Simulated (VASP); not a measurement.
# Al4N5 in VASP: further runs

Runs on Al4N5. Level: PBE+D3(BJ). Tasks: single point.

All numbers are computed with VASP 6.6.1; they aren't measurements. Logs are shortened: lines on timing, memory, paths and dates and some standing lists are left out, and cuts for length are marked.

## 1. The cell of the first run

The cell holds a slab with vacuum, 18 atoms: a = 6.218 Å, b = 4.978 Å, c = 22.061 Å, α = 90.00°, β = 90.00°, γ = 90.00°.

## 2. Single point, PBE+D3(BJ)

INCAR

```
  PREC = Accurate
  ENCUT = 520
  EDIFF = 1E-7
  ISMEAR = 0
  SIGMA = 0.05
  LREAL = Auto
  LASPH = T
  NELM = 80
  ALGO = Normal
  ISIF = 2
  LWAVE = F
  LCHARG = F
  LDIPOL = T
  IDIPOL = 3
  DIPOL = 0.5 0.5 0.291
  GGA = PE
  IVDW = 12
  NBANDS = 52
```

KPOINTS

```
Automatic mesh
0
Gamma
  5 6 1
```

POSCAR

```
Al4N5
1.0
    6.2178777932      0.0000000000      0.0000000000
    0.0000000000      4.9778062151      0.0000000000
    0.0000000000      0.0000000000     22.0612415661
Al N
8 10
Direct
    0.0000000000      0.9984444684      0.1813134582
    0.5000000000      0.9984444684      0.1813134582
    0.2500000000      0.4984444684      0.2219944576
    0.7500000000      0.4984444684      0.2219944576
    0.2500000000      0.9927115344      0.3083994001
    0.7500000000      0.9927115344      0.3083994001
    0.0000000000      0.4640676885      0.3340308200
    0.5000000000      0.4640676885      0.3340308200
    0.0000000000      0.6165555316      0.1813134582
    0.5000000000      0.6165555316      0.1813134582
    0.2500000000      0.1165555316      0.2219944576
    0.7500000000      0.1165555316      0.2219944576
    0.2500000000      0.6144481599      0.3071137031
    0.7500000000      0.6144481599      0.3071137031
    0.0000000000      0.1109285761      0.3427387141
    0.5000000000      0.1109285761      0.3427387141
    0.1250000000      0.3609285761      0.4968551536
    0.1250000000      0.3609285761      0.5467163546
```

Potentials or basis: VASP PAW PBE potentials, release 64 (Al, N).

Started as:

```bash
> cat potpaw_PBE.64/Al/POTCAR potpaw_PBE.64/N/POTCAR > POTCAR
> mpirun -np 1 vasp_std > vasp.out
```

OUTCAR:

```text
PREC = Accurate
   ENCUT = 520
   EDIFF = 1E-7
   ISMEAR = 0
   LREAL = Auto
   LASPH = T
   NELM = 80
   ISIF = 2
   GGA = PE
   IVDW = 12
 IVDW          = 12

 ion  position               nearest neighbor table
   1  0.000  0.998  0.181-  11 1.89  12 1.89   9 1.90   4 3.07   3 3.07   3 3.07   4 3.07   2 3.11
                             2 3.11   5 3.21   6 3.21
   2  0.500  0.998  0.181-  11 1.89  12 1.89  10 1.90   4 3.07   3 3.07   3 3.07   4 3.07   1 3.11
                             1 3.11   5 3.21   6 3.21
   3  0.250  0.498  0.222-   9 1.89  10 1.89  11 1.90  13 1.96   7 2.92   8 2.92   1 3.07   2 3.07
                             1 3.07   2 3.07   4 3.11   4 3.11   5 3.11   5 3.16
   4  0.750  0.498  0.222-   9 1.89  10 1.89  12 1.90  14 1.96   7 2.92   8 2.92   1 3.07   2 3.07
                             1 3.07   2 3.07   3 3.11   3 3.11   6 3.11   6 3.16
   5  0.250  0.993  0.308-  15 1.83  16 1.83  13 1.88  11 2.00   7 2.87   8 2.87   7 3.11   8 3.11
                             6 3.11   6 3.11   3 3.11   3 3.16   2 3.21   1 3.21
   6  0.750  0.993  0.308-  15 1.83  16 1.83  14 1.88  12 2.00   7 2.87   8 2.87   7 3.11   8 3.11
                             5 3.11   5 3.11   4 3.11   4 3.16   2 3.21   1 3.21
   7  0.000  0.464  0.334-  15 1.77  14 1.82  13 1.82   6 2.87   5 2.87   4 2.92   3 2.92   6 3.11
                             5 3.11   8 3.11   8 3.11
   8  0.500  0.464  0.334-  16 1.77  14 1.82  13 1.82   6 2.87   5 2.87   4 2.92   3 2.92   6 3.11
                             5 3.11   7 3.11   7 3.11
   9  0.000  0.617  0.181-   3 1.89   4 1.89   1 1.90
  10  0.500  0.617  0.181-   3 1.89   4 1.89   2 1.90
  11  0.250  0.117  0.222-   1 1.89   2 1.89   3 1.90   5 2.00
  12  0.750  0.117  0.222-   1 1.89   2 1.89   4 1.90   6 2.00
  13  0.250  0.614  0.307-   7 1.82   8 1.82   5 1.88   3 1.96
  14  0.750  0.614  0.307-   7 1.82   8 1.82   6 1.88   4 1.96
  15  0.000  0.111  0.343-   7 1.77   6 1.83   5 1.83
  16  0.500  0.111  0.343-   8 1.77   6 1.83   5 1.83
  17  0.125  0.361  0.497-  18 1.10
  18  0.125  0.361  0.547-  17 1.10

  LATTYP: Found a simple orthorhombic cell.
 ALAT       =     4.9778062151
 B/A-ratio  =     1.2491200992
 C/A-ratio  =     4.4319205314

  Lattice vectors:

 A1 = (   0.0000000000,  -4.9778062151,   0.0000000000)
 A2 = (   6.2178777932,   0.0000000000,   0.0000000000)
 A3 = (   0.0000000000,   0.0000000000,  22.0612415661)

Analysis of symmetry for initial positions (statically):
=====================================================================
 Subroutine PRICEL returns:
 Original cell was already a primitive cell.

 Routine SETGRP: Setting up the symmetry group for a
 simple orthorhombic supercell.

 Subroutine GETGRP returns: Found  1 space group operations
 (whereof  1 operations were pure point group operations)
 out of a pool of  8 trial point group operations.

The static configuration has the point symmetry C_1 .

Analysis of symmetry for dynamics (positions and initial velocities):
=====================================================================
 Subroutine PRICEL returns:
 Original cell was already a primitive cell.

 Routine SETGRP: Setting up the symmetry group for a
 simple orthorhombic supercell.

 Subroutine GETGRP returns: Found  1 space group operations
 (whereof  1 operations were pure point group operations)
 out of a pool of  8 trial point group operations.

The dynamic configuration has the point symmetry C_1 .

 Subroutine INISYM returns: Found  1 space group operations
 (whereof  1 operations are pure point group operations),
 and found     1 'primitive' translations

----------------------------------------------------------------------------------------

                                     Primitive cell

  volume of cell :     682.8261

  direct lattice vectors                    reciprocal lattice vectors
     6.217877793  0.000000000  0.000000000     0.160826577  0.000000000  0.000000000
     0.000000000  4.977806215  0.000000000     0.000000000  0.200891709  0.000000000
     0.000000000  0.000000000 22.061241566     0.000000000  0.000000000  0.045328365

  length of vectors
     6.217877793  4.977806215 22.061241566     0.160826577  0.200891709  0.045328365

  position of ions in fractional coordinates (direct lattice)
     0.000000000  0.998444468  0.181313458
[... 50 lines left out ...]
     0.032165315  0.000000000  0.000000000     0.200000000  0.000000000  0.000000000
     0.000000000  0.033481952  0.000000000     0.000000000  0.166666667  0.000000000
     0.000000000  0.000000000  0.045328365     0.000000000  0.000000000  1.000000000

  Length of vectors
     0.032165315  0.033481952  0.045328365

  Shift w.r.t. Gamma in fractional coordinates (k-lattice)
     0.000000000  0.000000000  0.000000000

 Subroutine IBZKPT returns following result:
 ===========================================

 Found     16 irreducible k-points:

 Following reciprocal coordinates:
            Coordinates               Weight
  0.000000  0.000000  0.000000      1.000000
  0.200000  0.000000  0.000000      2.000000
  0.400000  0.000000  0.000000      2.000000
  0.000000  0.166667  0.000000      2.000000
  0.200000  0.166667  0.000000      2.000000
 -0.200000  0.166667  0.000000      2.000000
[... 8 lines left out ...]
  0.200000  0.500000  0.000000      2.000000
  0.400000  0.500000  0.000000      2.000000
   k-points           NKPTS =     16   k-points in BZ     NKDIM =     16   number of bands    NBANDS=     52
   number of dos      NEDOS =    301   number of ions     NIONS =     18
   total plane-waves  NPLWV = 322560
   dimension x,y,z NGX =    48 NGY =   40 NGZ =  168
   dimension x,y,z NGXF=    96 NGYF=   80 NGZF=  336
   ions per type =               8  10
   NGX,Y,Z   is equivalent  to a cutoff of  12.83, 13.36, 12.66 a.u.
   NGXF,Y,Z  is equivalent  to a cutoff of  25.67, 26.72, 25.32 a.u.
 SYSTEM =  unknown system
   PREC   = accura    normal or accurate (medium, high low for compatibility)
   ISTART =      0    job   : 0-new  1-cont  2-samecut
   ICHARG =      2    charge: 1-file 2-atom 10-const
   ISPIN  =      1    spin polarized calculation?
   LNONCOLLINEAR =      F non collinear calculations
   LSORBIT =      F    spin-orbit coupling
   LASPH  =      T    aspherical Exc in radial PAW
   ENCUT  =  520.0 eV  38.22 Ry    6.18 a.u.  11.56  9.26 41.02*2*pi/ulx,y,z
   NELM   =     80;   NELMIN=  2; NELMDL= -5     # of ELM steps
   EDIFF  = 0.1E-06   stopping-criterion for ELM
   LREAL  =      T    real-space projection
   EDIFFG = 0.1E-05   stopping-criterion for IOM
   NSW    =      0    number of steps for IOM
   IBRION =     -1    ionic relax: 0-MD 1-quasi-New 2-CG
   NFREE  =      0    steps in history (QN), initial steepest desc. (CG)
   ISIF   =      2    stress and relaxation
   ISYM   =      2    0-nonsym 1-usesym 2-fastsym
   POTIM  = 0.5000    time-step for ionic-motion
   TEBEG  =    0.0;   TEEND  =   0.0 temperature during run
   PSTRESS=    0.0 pullay stress
   NELECT =      74.0000    total number of electrons
   NUPDOWN=      -1.0000    fix difference up-down
   EMIN   =  10.00;   EMAX   =-10.00  energy-range for DOS
   EFERMI =   0.00;   METHOD = LEGACY
   ISMEAR =     0;   SIGMA  =   0.05  broadening in eV -4-tet -1-fermi 0-gaus
   EFERMI_NEDOS =   21; number of points for ismear=-14 and -15
   IALGO  =     38    algorithm
   IMIX   =      4    mixing-type and parameters
     AMIX     =   0.40;   BMIX     =  1.00
     AMIX_MAG =   1.60;   BMIX_MAG =  1.00
  volume/ion in A,a.u.               =      37.93       256.00
  Fermi-wavevector in a.u.,A,eV,Ry     =   0.780516  1.474962  8.288749  0.609206
  Thomas-Fermi vector in A             =   1.883844
   LORBIT       =      0    0 simple, 1 ext, 2 COOP (PROOUT), +10 PAW based schemes
   GGA     = PE    functional components
   LHFCALC =     F    Hartree Fock is set to
   AEXX    =    0.0000 exact exchange contribution
   IVDW    =    12    specifies the selected vdW correction
   LEPSILON=     F    determine dielectric tensor
   LRPA    =     F    only Hartree local field effects (RPA)
 non-spin polarized calculation
 Gauss-broadening in eV      SIGMA  =   0.05
  energy-cutoff  :      520.00
  volume of cell :      682.83
 maximum number of plane-waves:     18410
 NGX is ok and might be reduce to    48

 dipolmoment           0.000000      0.000000     -0.008660 electrons x Angstroem

 number of electron      73.9999994 magnetization

 dipolmoment           0.000000      0.000000      0.039475 electrons x Angstroem

 Free energy of the ion-electron system (eV)
  ---------------------------------------------------
  ext. energy  EPLUGINS =         0.00000000
  ---------------------------------------------------
  free energy    TOTEN  =      -126.69596509 eV

  energy without entropy =     -126.69596509  energy(sigma->0) =     -126.69596509

 E-fermi :  -1.6213     XC(G=0):  -3.9454

 val. band max:       -1.9345929321   @ k =   0.0000   0.5000   0.0000
 cond. band min:      -0.4955934609   @ k =   0.0000   0.0000   0.0000
 fundamental gap:      1.4389994712
 Fermi energy:        -1.6213113865

 k-point     1 :       0.0000    0.0000    0.0000
  band No.  band energies     occupation
      1     -25.3389      2.00000
      2     -17.2495      2.00000
      3     -16.0871      2.00000
      4     -16.0671      2.00000
      5     -15.2153      2.00000
      6     -14.8062      2.00000
[... 821 lines left out ...]
     48       4.2477      0.00000
     49       4.5590      0.00000
 [bands above 49 left out]

------------------------ aborting loop because EDIFF is reached ----------------------------------------

 vacuum level on the upper side and lower side of the slab       (xc-potential included)         0.036        -0.188

 Edisp (eV)   -2.79217

 E8    (eV) :    -1.1301

  FORCE on cell =-STRESS in cart. coord.  units (eV):
  Direction    XX          YY          ZZ          XY          YZ          ZX
  --------------------------------------------------------------------------------------
  -------------------------------------------------------------------------------------
  Total       5.41987    -3.81474    -3.30982     0.02318     1.71529     0.02282
  in kB      12.71715    -8.95088    -7.76614     0.05439     4.02474     0.05354
  external pressure =       -1.33 kB  Pullay stress =        0.00 kB

 VOLUME and BASIS-vectors are now :
 -----------------------------------------------------------------------------
  energy-cutoff  :      520.00
  volume of cell :      682.83
      direct lattice vectors                 reciprocal lattice vectors
     6.217877793  0.000000000  0.000000000     0.160826577  0.000000000  0.000000000
     0.000000000  4.977806215  0.000000000     0.000000000  0.200891709  0.000000000
     0.000000000  0.000000000 22.061241566     0.000000000  0.000000000  0.045328365

 POSITION                                       TOTAL-FORCE (eV/Angst)
 -----------------------------------------------------------------------------------
      0.00000      4.97006      4.00000        -0.000019     -1.588193      2.232072
      3.10894      4.97006      4.00000         0.000012     -1.588788      2.224704
      1.55447      2.48116      4.89747         0.000515      0.810616     -1.852718
      4.66341      2.48116      4.89747        -0.000143      0.807808     -1.858095
      1.55447      4.94153      6.80367        -0.031135     -0.021487     -0.006494
      4.66341      4.94153      6.80367         0.032001     -0.018586     -0.014977
[... 10 lines left out ...]
      0.77723      1.79663     10.96124         0.012428      0.093961     -2.137309
      0.77723      1.79663     12.06124        -0.004463     -0.045796      2.089876
 -----------------------------------------------------------------------------------
    total drift:                               -0.000120     -0.013582     -0.008083

  FREE ENERGIE OF THE ION-ELECTRON SYSTEM (eV)
  ---------------------------------------------------
  free  energy   TOTEN  =      -129.4881346435 eV

  energy  without entropy=     -129.4881346435  energy(sigma->0) =     -129.48813464

 vacuum level on the upper side and lower side of the slab         3.164         2.936
```

Run time: 22 min. Hardware: 1 thread of Intel Xeon Platinum 8375C at 2.90GHz (Ice Lake), shared host; peak memory 0.83 GiB.

Results:

```
Free energy                : -129.4881 eV
Largest force              : 2.739 eV/Å
Band gap on the k mesh     : 1.44 eV (least direct gap 1.45 eV)
Dispersion energy per atom : -0.155 eV
```

Forces in eV/Å, atoms in the order of the input:
```
Al   0.000 -1.588  2.232
Al   0.000 -1.589  2.225
Al   0.001  0.811 -1.853
Al   0.000  0.808 -1.858
Al  -0.031 -0.021 -0.006
Al   0.032 -0.019 -0.015
Al   0.022 -0.017  0.045
Al  -0.015  0.006 -0.009
N    0.000  0.684  0.644
N    0.000  0.684  0.645
N    0.004  0.095 -1.003
N   -0.005  0.095 -1.005
N    0.006  0.023 -0.004
N   -0.007  0.024  0.005
N   -0.019 -0.035 -0.025
N    0.005 -0.010  0.029
N    0.012  0.094 -2.137
N   -0.004 -0.046  2.090
```

Caveat: the standard files for N, O and F lose accuracy on very short bonds.

## 3. Single point, PBE+D3(BJ)

INCAR

```
PREC     = Accurate       # precision mode
ENCUT    = 520            # plane-wave cutoff, eV
EDIFF    = 1E-6           # SCF threshold, eV
ISMEAR   = 0              # smearing method
SIGMA    = 0.05           # smearing width, eV
LREAL    = Auto         
LASPH    = T              # aspherical terms in the spheres
NELM     = 80             # most SCF steps
ALGO     = Normal         # electronic algorithm
ISIF     = 2              # what is computed and relaxed
LWAVE    = F              # write WAVECAR
LCHARG   = T              # write CHGCAR
LDIPOL   = T            
IDIPOL   = 3            
DIPOL    = 0.5 0.5 0.291
GGA      = PE             # functional
IVDW     = 12             # dispersion correction
LELF     = T              # ELF
LVHAR    = T            
LVACPOTAV= T            
NBANDS   = 52             # bands
```

KPOINTS is that of step 2.

Changes to POSCAR since step 2:

```diff
@@ -24,3 +24,3 @@
     0.5000000000      0.1109285761      0.3427387141
-    0.1250000000      0.3609285761      0.4968551536
-    0.1250000000      0.3609285761      0.5467163546
+    0.1250000000      0.8609285761      0.4968551536
+    0.1250000000      0.8609285761      0.5467163546
```

Potentials or basis: VASP PAW PBE potentials, release 64 (Al, N).

Started as:

```bash
> cat potpaw_PBE.64/Al/POTCAR potpaw_PBE.64/N/POTCAR > POTCAR
> mpirun -np 1 vasp_std > vasp.out
```

Wall time 22 min (1 thread of Intel Xeon Platinum 8375C at 2.90GHz (Ice Lake), shared host); peak memory 0.83 GiB.

It converged, with:

* Free energy: -129.4720 eV
* Largest force: 2.738 eV/Å
* Band gap on the k mesh: 1.43 eV (least direct gap 1.45 eV)
* Dispersion energy per atom: -0.155 eV

Forces in eV/Å, atoms in the order of the input:
```
Al   0.000 -1.589  2.230
Al   0.000 -1.590  2.226
Al   0.000  0.811 -1.850
Al   0.000  0.809 -1.855
Al  -0.018 -0.027  0.010
Al   0.018 -0.018 -0.006
Al   0.011  0.004  0.011
Al  -0.009  0.011 -0.009
N    0.000  0.685  0.643
N    0.000  0.685  0.644
N    0.002  0.094 -1.002
N   -0.002  0.094 -1.003
N    0.006  0.026 -0.010
N   -0.006  0.030  0.000
N   -0.014  0.020 -0.017
N    0.004 -0.003  0.023
N    0.015 -0.085 -2.156
N   -0.006  0.045  2.122
```

Levels at points of the mesh, in eV from the valence-band top:
| k point | band 35 | band 36 | band 37 | band 38 | band 39 | band 40 |
| --- | --- | --- | --- | --- | --- | --- |
| (0.00, 0.00, 0.00) | -0.25 | -0.06 | -0.01 | 1.43 | 2.98 | 3.06 |
| (0.00, 0.50, 0.00) | -0.39 | -0.25 | 0.00 | 1.92 | 2.86 | 3.08 |

Caveat: the standard files for N, O and F lose accuracy on very short bonds.
